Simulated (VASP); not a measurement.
# MnO (Cm) in VASP: notebook

The runs below take MnO through single point, with PBE, PBEsol.

Everything below comes from runs of VASP 6.6.1. Logs are shortened: lines on timing, memory, paths and dates and some standing lists are left out, and cuts for length are marked.

## 1. The cell of the first run

The structure is monoclinic, space group Cm (No. 8). Conventional cell: a = 6.059 Å, b = 3.501 Å, c = 3.508 Å, α = 90.00°, β = 125.23°, γ = 90.00°. Within 2.8 Å of Mn (site symmetry m) lie 4 O at 2.14 to 2.15 Å. Within 2.8 Å of O (site symmetry m) lie 4 Mn at 2.14 to 2.15 Å.

## 2. Single point, PBE, collinear spin, ferromagnetic start (15.20 Å³/atom)

Contents of INCAR:

```
SYSTEM = MnO
PREC     = Accurate       ! precision mode
ENCUT    = 520            ! plane-wave cutoff, eV
EDIFF    = 1E-6           ! SCF threshold, eV
ISMEAR   = -1             ! smearing method
SIGMA    = 0.05           ! smearing width, eV
LREAL    = .FALSE.        ! projectors in reciprocal space
LASPH    = .TRUE.         ! aspherical terms in the spheres
NELM     = 150            ! most SCF steps
ALGO     = Normal         ! electronic algorithm
ISIF     = 2              ! what is computed and relaxed
LWAVE    = .FALSE.        ! write WAVECAR
LCHARG   = .FALSE.        ! write CHGCAR
ISPIN    = 2              ! spin polarisation
MAGMOM   = 4 0            ! initial moments
LORBIT   = 11             ! projections on sites
LMAXMIX  = 4              ! l up to which the mixer works
GGA      = PE             ! functional
NBANDS   = 20             ! bands
```

Contents of KPOINTS:

```
regular mesh
0
G
  9 9 9
  0 0 0
```

Contents of POSCAR:

```
MnO
1.0
    3.0295689687     -1.7506562310      0.0000000000
    3.0295689687      1.7506562310      0.0000000000
   -2.0235529244      0.0000000000      2.8654273429
Mn O
1 1
Direct
    0.5001990000      0.5001990000      0.5006650000
    0.7498025000      0.7498025000      0.2493360000
```

Potentials or basis: VASP PAW PBE potentials, release 64 (Mn_pv, O).

On the command line:

```bash
$ cat potpaw_PBE.64/Mn_pv/POTCAR potpaw_PBE.64/O/POTCAR > POTCAR
$ mpirun -np 1 vasp_std > vasp.out
```

OUTCAR:

```text
SYSTEM = MnO
   PREC = Accurate
   ENCUT = 520
   EDIFF = 1E-6
   ISMEAR = -1
   LREAL = .FALSE.
   LASPH = .TRUE.
   NELM = 150
   ISIF = 2
   ISPIN = 2
   LORBIT = 11
   GGA = PE

 ion  position               nearest neighbor table
   1  0.500  0.500  0.501-   2 2.14   2 2.14   2 2.15   2 2.15
   2  0.750  0.750  0.249-   1 2.14   1 2.14   1 2.15   1 2.15

  LATTYP: Found a base centered monoclinic cell.
 ALAT       =     6.0591379374
 B/A-ratio  =     0.5778565364
 C/A-ratio  =     0.5789455757
 COS(beta)  =    -0.5768541066

  Lattice vectors:

 A1 = (   3.0295689687,  -1.7506562310,   0.0000000000)
 A2 = (   3.0295689687,   1.7506562310,   0.0000000000)
 A3 = (  -2.0235529244,   0.0000000000,   2.8654273429)

Analysis of symmetry for initial positions (statically):
=====================================================================
 Subroutine PRICEL returns:
 Original cell was already a primitive cell.

 Routine SETGRP: Setting up the symmetry group for a
 base centered monoclinic supercell.

 Subroutine GETGRP returns: Found  2 space group operations
 (whereof  2 operations were pure point group operations)
 out of a pool of  4 trial point group operations.

The static configuration has the point symmetry C_1h.

Analysis of symmetry for dynamics (positions and initial velocities):
=====================================================================
 Subroutine PRICEL returns:
 Original cell was already a primitive cell.

 Routine SETGRP: Setting up the symmetry group for a
 base centered monoclinic supercell.

 Subroutine GETGRP returns: Found  2 space group operations
 (whereof  2 operations were pure point group operations)
 out of a pool of  4 trial point group operations.

The dynamic configuration has the point symmetry C_1h.

Analysis of structural, dynamic, and magnetic symmetry:
=====================================================================
 Subroutine PRICEL returns:
 Original cell was already a primitive cell.

 Routine SETGRP: Setting up the symmetry group for a
 base centered monoclinic supercell.

 Subroutine GETGRP returns: Found  2 space group operations
 (whereof  2 operations were pure point group operations)
 out of a pool of  4 trial point group operations.

The overall configuration has the point symmetry C_1h.

 Subroutine INISYM returns: Found  2 space group operations
 (whereof  2 operations are pure point group operations),
 and found     1 'primitive' translations

----------------------------------------------------------------------------------------

                                     Primitive cell

  volume of cell :      30.3949

  direct lattice vectors                    reciprocal lattice vectors
     3.029568969 -1.750656231  0.000000000     0.165039979 -0.285607186  0.116550550
     3.029568969  1.750656231  0.000000000     0.165039979  0.285607186  0.116550550
    -2.023552924  0.000000000  2.865427343     0.000000000  0.000000000  0.348988085

  length of vectors
     3.499012057  3.499012057  3.507911101     0.349848096  0.349848096  0.348988085

  position of ions in fractional coordinates (direct lattice)
     0.500199000  0.500199000  0.500665000
     0.749802500  0.749802500  0.249336000

  ion indices of the primitive-cell ions
   primitive index   ion index
                 1           1
                 2           2

----------------------------------------------------------------------------------------

 KPOINTS: regular mesh

Automatic generation of k-mesh.
 Grid dimensions read from file:
 generate k-points for:    9    9    9

 Generating k-lattice:

  Cartesian coordinates                     Fractional coordinates (reciprocal lattice)
     0.018337775 -0.031734132  0.012950061     0.111111111  0.000000000 -0.000000000
     0.018337775  0.031734132  0.012950061     0.000000000  0.111111111 -0.000000000
     0.000000000  0.000000000  0.038776454     0.000000000  0.000000000  0.111111111

  Length of vectors
     0.038872011  0.038872011  0.038776454

  Shift w.r.t. Gamma in fractional coordinates (k-lattice)
     0.000000000  0.000000000  0.000000000

 Subroutine IBZKPT returns following result:
 ===========================================

 Found    205 irreducible k-points:

 Following reciprocal coordinates:
            Coordinates               Weight
  0.000000  0.000000  0.000000      1.000000
  0.111111  0.000000 -0.000000      4.000000
  0.222222 -0.000000 -0.000000      4.000000
  0.333333 -0.000000 -0.000000      4.000000
  0.444444 -0.000000 -0.000000      4.000000
  0.111111  0.111111 -0.000000      2.000000
[... 16 lines left out ...]
 -0.333333  0.333333  0.000000      2.000000
  0.444444  0.444444 -0.000000      2.000000
 [... further k-points ...]
   k-points           NKPTS =    205   k-points in BZ     NKDIM =    205   number of bands    NBANDS=     20
   number of dos      NEDOS =    301   number of ions     NIONS =      2
   total plane-waves  NPLWV =  21952
   dimension x,y,z NGX =    28 NGY =   28 NGZ =   28
   dimension x,y,z NGXF=    56 NGYF=   56 NGZF=   56
   ions per type =               1   1
   NGX,Y,Z   is equivalent  to a cutoff of  13.30, 13.30, 13.27 a.u.
   NGXF,Y,Z  is equivalent  to a cutoff of  26.61, 26.61, 26.54 a.u.
 SYSTEM =  MnO
   PREC   = accura    normal or accurate (medium, high low for compatibility)
   ISTART =      0    job   : 0-new  1-cont  2-samecut
   ICHARG =      2    charge: 1-file 2-atom 10-const
   ISPIN  =      2    spin polarized calculation?
   LNONCOLLINEAR =      F non collinear calculations
   LSORBIT =      F    spin-orbit coupling
   LASPH  =      T    aspherical Exc in radial PAW
   ENCUT  =  520.0 eV  38.22 Ry    6.18 a.u.   6.51  6.51  6.52*2*pi/ulx,y,z
   NELM   =    150;   NELMIN=  2; NELMDL= -5     # of ELM steps
   EDIFF  = 0.1E-05   stopping-criterion for ELM
   LREAL  =      F    real-space projection
   EDIFFG = 0.1E-04   stopping-criterion for IOM
   NSW    =      0    number of steps for IOM
   IBRION =     -1    ionic relax: 0-MD 1-quasi-New 2-CG
   NFREE  =      0    steps in history (QN), initial steepest desc. (CG)
   ISIF   =      2    stress and relaxation
   ISYM   =      2    0-nonsym 1-usesym 2-fastsym
   POTIM  = 0.5000    time-step for ionic-motion
   TEBEG  =    0.0;   TEEND  =   0.0 temperature during run
   PSTRESS=    0.0 pullay stress
   NELECT =      19.0000    total number of electrons
   NUPDOWN=      -1.0000    fix difference up-down
   EMIN   =  10.00;   EMAX   =-10.00  energy-range for DOS
   EFERMI =   0.00;   METHOD = LEGACY
   ISMEAR =    -1;   SIGMA  =   0.05  broadening in eV -4-tet -1-fermi 0-gaus
   EFERMI_NEDOS =   21; number of points for ismear=-14 and -15
   IALGO  =     38    algorithm
   IMIX   =      4    mixing-type and parameters
     AMIX     =   0.40;   BMIX     =  1.00
     AMIX_MAG =   1.60;   BMIX_MAG =  1.00
  volume/ion in A,a.u.               =      15.20       102.56
  Fermi-wavevector in a.u.,A,eV,Ry     =   1.399777  2.645196 26.658941  1.959377
  Thomas-Fermi vector in A             =   2.522803
   LORBIT       =     11    0 simple, 1 ext, 2 COOP (PROOUT), +10 PAW based schemes
   GGA     = PE    functional components
   LHFCALC =     F    Hartree Fock is set to
   AEXX    =    0.0000 exact exchange contribution
   IVDW    =     0    specifies the selected vdW correction
   LEPSILON=     F    determine dielectric tensor
   LRPA    =     F    only Hartree local field effects (RPA)
 spin polarized calculation
  energy-cutoff  :      520.00
  volume of cell :       30.39
 maximum number of plane-waves:       869
 NGX is ok and might be reduce to    28
   NGX = 13   NGY = 13   NGZ = 13

 number of electron      18.9999991 magnetization       4.9993785

 Free energy of the ion-electron system (eV)
  ---------------------------------------------------
  ext. energy  EPLUGINS =         0.00000000
  ---------------------------------------------------
  free energy    TOTEN  =       -16.33916366 eV

  energy without entropy =      -16.33765450  energy(sigma->0) =      -16.33840908

 E-fermi :   4.2163     XC(G=0):  -9.9017

 val. band max:        4.1954946592   @ k =   0.0000   0.0000   0.0000
 cond. band min:       4.2309415321   @ k =  -0.1111  -0.1111   0.1111
 fundamental gap:      0.0354468730
 Fermi energy:         4.2163388235

 spin component 1

 k-point     1 :       0.0000    0.0000    0.0000
  band No.  band energies     occupation
      1     -46.1238      1.00000
      2     -46.1232      1.00000
      3     -46.1223      1.00000
      4     -14.5549      1.00000
      5      -1.0550      1.00000
      6      -1.0441      1.00000
[... 12 lines left out ...]
     19      20.6479      0.00000
     20      20.8633      0.00000
[... 507 lines left out ...]
 k-point    24 :       0.4444    0.4444   -0.0000
  band No.  band energies     occupation
      1     -46.1400      1.00000
      2     -46.1294      1.00000
      3     -46.1289      1.00000
      4     -14.1054      1.00000
      5      -1.8839      1.00000
      6      -0.3083      1.00000
[... 12 lines left out ...]
     19      25.0371      0.00000
     20      27.8076      0.00000

 [... further k-points ...]

 spin component 2

 k-point     1 :       0.0000    0.0000    0.0000
  band No.  band energies     occupation
      1     -41.3387      1.00000
      2     -41.3381      1.00000
      3     -41.3369      1.00000
      4     -14.1808      1.00000
      5       0.2445      1.00000
      6       0.2577      1.00000
[... 12 lines left out ...]
     19      22.1284      0.00000
     20      22.1473      0.00000
[... 507 lines left out ...]
 k-point    24 :       0.4444    0.4444   -0.0000
  band No.  band energies     occupation
      1     -41.3610      1.00000
      2     -41.3465      1.00000
      3     -41.3456      1.00000
      4     -13.7452      1.00000
      5      -0.9782      1.00000
      6       0.4380      1.00000
[... 12 lines left out ...]
     19      25.5693      0.00000
     20      28.7050      0.00000

 [... further k-points ...]

------------------------ aborting loop because EDIFF is reached ----------------------------------------

  FORCE on cell =-STRESS in cart. coord.  units (eV):
  Direction    XX          YY          ZZ          XY          YZ          ZX
  --------------------------------------------------------------------------------------
  -------------------------------------------------------------------------------------
  Total       -1.6477492     -1.6518793     -1.6886010      0.0000000      0.0000000      0.0049858
  in kB      -86.8561484    -87.0738551    -89.0095298      0.0000000      0.0000000      0.2628116
  external PRESSURE =     -87.6465111 kB  Pullay stress =       0.0000000 kB

 VOLUME and BASIS-vectors are now :
 -----------------------------------------------------------------------------
  energy-cutoff  :      520.00
  volume of cell :       30.39
      direct lattice vectors                 reciprocal lattice vectors
     3.029568969 -1.750656231  0.000000000     0.165039979 -0.285607186  0.116550550
     3.029568969  1.750656231  0.000000000     0.165039979  0.285607186  0.116550550
    -2.023552924  0.000000000  2.865427343     0.000000000  0.000000000  0.348988085

 POSITION                                       TOTAL-FORCE (eV/Angst)
 -----------------------------------------------------------------------------------
      2.01765      0.00000      1.43462         0.000890      0.000000     -0.002950
      4.03861      0.00000      0.71445        -0.000890      0.000000      0.002950
 -----------------------------------------------------------------------------------
    total drift:                               -0.000023      0.000000      0.000186

  FREE ENERGIE OF THE ION-ELECTRON SYSTEM (eV)
  ---------------------------------------------------
  free  energy   TOTEN  =       -16.3391636584 eV

  energy  without entropy=      -16.3376544978  energy(sigma->0) =      -16.33840908

 total charge

# of ion       s       p       d       tot
------------------------------------------
    1        0.215   6.175   4.902  11.292
    2        1.554   3.398   0.000   4.952
--------------------------------------------------
tot          1.768   9.573   4.902  16.243

 magnetization (x)

# of ion       s       p       d       tot
------------------------------------------
    1        0.038   0.049   4.370   4.456
    2        0.017   0.151   0.000   0.168
--------------------------------------------------
tot          0.055   0.200   4.370   4.625
```

Wall time 1.9 min (1 thread of Intel Xeon 6975P-C (Granite Rapids), shared host); peak memory 0.31 GiB.

Results:

| Quantity | Value |
| --- | --- |
| Free energy | -16.3392 eV |
| Pressure | -8.8 GPa |
| Largest force | 0.003 eV/Å |
| Net moment | 5.00 μB per cell |
| Site moments | Mn +4.46; O +0.17 μB |
| Valence electrons inside the program's atomic spheres | Mn 11.29; O 4.95 |

Forces on the atoms (eV/Å):
```
Mn   0.001  0.000 -0.003
O   -0.001  0.000  0.003
```

Caveat: the cell stands under tension; a cell with one magnetic atom can't hold antiferromagnetic order, which such compounds often take; semilocal functionals often make such compounds metallic where correlation or magnetic order opens a gap, which also shifts bond lengths.

## 3. Single point, PBE, collinear spin, ferromagnetic start

This run uses another cell than the first one, of 14.34 Å³/atom.

Contents of INCAR:

```
PREC = Accurate ; ENCUT = 520
EDIFF = 1E-6 ; ISMEAR = -1
SIGMA = 0.05 ; LREAL = F
LASPH = T ; NELM = 150
ALGO = Normal ; ISIF = 2
LWAVE = F ; LCHARG = F
ISPIN = 2 ; MAGMOM = 4 0
LORBIT = 11 ; LMAXMIX = 4
GGA = PE ; NBANDS = 20
```

Contents of KPOINTS:

```
Automatic mesh
0
Gamma
  7 7 7
```

Contents of POSCAR:

```
MnO
1.0
    2.9712935166     -1.7169813801      0.0000000000
    2.9712935166      1.7169813801      0.0000000000
   -1.9846287531      0.0000000000      2.8103092467
Mn O
1 1
Direct
    0.5001990000      0.5001990000      0.5006650000
    0.7498025000      0.7498025000      0.2493360000
```

Potentials or basis: VASP PAW PBE potentials, release 64 (Mn_pv, O).

On the command line:

```bash
$ cat potpaw_PBE.64/Mn_pv/POTCAR potpaw_PBE.64/O/POTCAR > POTCAR
$ mpirun -np 1 vasp_std > vasp.out
```

Run time: 97 s. Hardware: 1 thread of Intel Xeon Platinum 8488C (Sapphire Rapids), shared host; peak memory 0.23 GiB.

It converged, with:

* Free energy: -16.4044 eV
* Pressure: -3.6 GPa
* Net moment: 5.00 μB per cell
* Site moments: Mn +4.44; O +0.18 μB
* Valence electrons inside the program's atomic spheres: Mn 11.34; O 4.98

Stress tensor (GPa, compression positive):
```
-3.56  0.00  0.02
 0.00 -3.57  0.00
 0.02  0.00 -3.76
```

Levels at points of the mesh, in eV from the Fermi level:
Spin up:
```
           k point  band 10  band 11  band 12  band 13  band 14  band 15
(0.00, 0.00, 0.00)    -1.39    -0.01    -0.01    -0.01    11.75    11.82
```
Spin down:
```csv
k point,band 3,band 4,band 5,band 6,band 7,band 8,band 9,band 10,band 11,band 12
"(0.00, 0.00, 0.00)",-45.68,-18.86,-4.39,-4.38,-4.38,0.00,1.61,1.61,3.35,3.35
```

Caveat: the cell stands under tension; a cell with one magnetic atom can't hold antiferromagnetic order, which such compounds often take; semilocal functionals often make such compounds metallic where correlation or magnetic order opens a gap, which also shifts bond lengths.

## 4. Single point, PBEsol, collinear spin, ferromagnetic start

This run uses another cell than the first one, of 14.62 Å³/atom.

Contents of INCAR:

```
SYSTEM = MnO
ALGO = Normal
EDIFF = 1E-6
ENCUT = 520
GGA = PS
ISIF = 2
ISMEAR = -1
ISPIN = 2
LASPH = .TRUE.
LCHARG = .TRUE.
LELF = .TRUE.
LMAXMIX = 4
LORBIT = 11
LREAL = .FALSE.
LVHAR = .TRUE.
LWAVE = .FALSE.
MAGMOM = 4 0
NBANDS = 20
NELM = 150
PREC = Accurate
SIGMA = 0.05
```

Contents of KPOINTS:

```
k-points
0
G
  9 9 9
  0 0 0
```

Contents of POSCAR:

```
MnO
1.0
    2.9909715306     -1.7283524491      0.0000000000
    2.9909715306      1.7283524491      0.0000000000
   -1.9977723729      0.0000000000      2.8289211086
Mn O
1 1
Direct
    0.5001990000      0.5001990000      0.5006650000
    0.7498025000      0.7498025000      0.2493360000
```

On the command line:

```bash
$ cat potpaw_PBE.64/Mn_pv/POTCAR potpaw_PBE.64/O/POTCAR > POTCAR
$ mpirun -np 1 vasp_std > vasp.out
```

Wall time 2.5 min (1 thread of AMD EPYC 9R45 (Zen 5), shared host); peak memory 0.27 GiB.

The run converged. Its results:

```
Free energy                                           : -17.0478 eV
Pressure                                              : -9.8 GPa
Band gap on the k mesh                                : zero (filled and empty bands overlap)
Net moment                                            : 5.00 μB per cell
Site moments                                          : Mn +4.43; O +0.17 μB
Valence electrons inside the program's atomic spheres : Mn 11.32; O 4.94
```

Forces in eV/Å, atoms in the order of the input:
```
Mn   0.001  0.000 -0.002
O   -0.001  0.000  0.002
```

Stress tensor (GPa, compression positive):
```
-9.76  0.00  0.03
 0.00 -9.78  0.00
 0.03  0.00 -9.98
```

Levels at points of the mesh, in eV from the Fermi level:
Spin up:
```tsv
k point	band 9	band 10	band 11	band 12	band 13	band 14	band 15	band 16
(0.00, 0.00, 0.00)	-2.67	-1.45	0.00	0.00	0.00	11.51	11.58	11.58
```
Spin down:
```
           k point  band 4  band 5  band 6  band 7  band 8  band 9  band 10  band 11
(0.00, 0.00, 0.00)  -18.61   -4.25   -4.24   -4.24   -0.05    1.63     1.64     3.34
```

Caveat: the cell stands under tension; the PAW data sets were made with another functional, which shifts forces and pressure a little; a cell with one magnetic atom can't hold antiferromagnetic order, which such compounds often take; semilocal functionals often make such compounds metallic where correlation or magnetic order opens a gap, which also shifts bond lengths.

## 5. Summary

| level | cell | k mesh | pressure (GPa) | moment (μB) |
| --- | --- | --- | --- | --- |
| PBE | a = 3.499, b = 3.499, c = 3.508 Å, angles 120.0, 120.0, 60.0°, 2 atoms | 9 × 9 × 9 | -8.8 | 5.00 |
| PBE | a = 3.432, b = 3.432, c = 3.440 Å, angles 120.0, 120.0, 60.0°, 2 atoms | 7 × 7 × 7 | -3.6 | 5.00 |
| PBEsol | a = 3.454, b = 3.454, c = 3.463 Å, angles 120.0, 120.0, 60.0°, 2 atoms | 9 × 9 × 9 | -9.8 | 5.00 |

Alike in all rows: task single point; potentials or basis VASP PAW PBE potentials, release 64 (Mn_pv, O); spin collinear, ferromagnetic start; cutoff (eV) 520; smearing fermi-dirac 0.05 eV.

Caveats: the cell stands under tension; a cell with one magnetic atom can't hold antiferromagnetic order, which such compounds often take; semilocal functionals often make such compounds metallic where correlation or magnetic order opens a gap, which also shifts bond lengths; the PAW data sets were made with another functional, which shifts forces and pressure a little (at least some runs).

Total energies depend on the potentials used, so only differences within one code and one set of settings carry meaning.
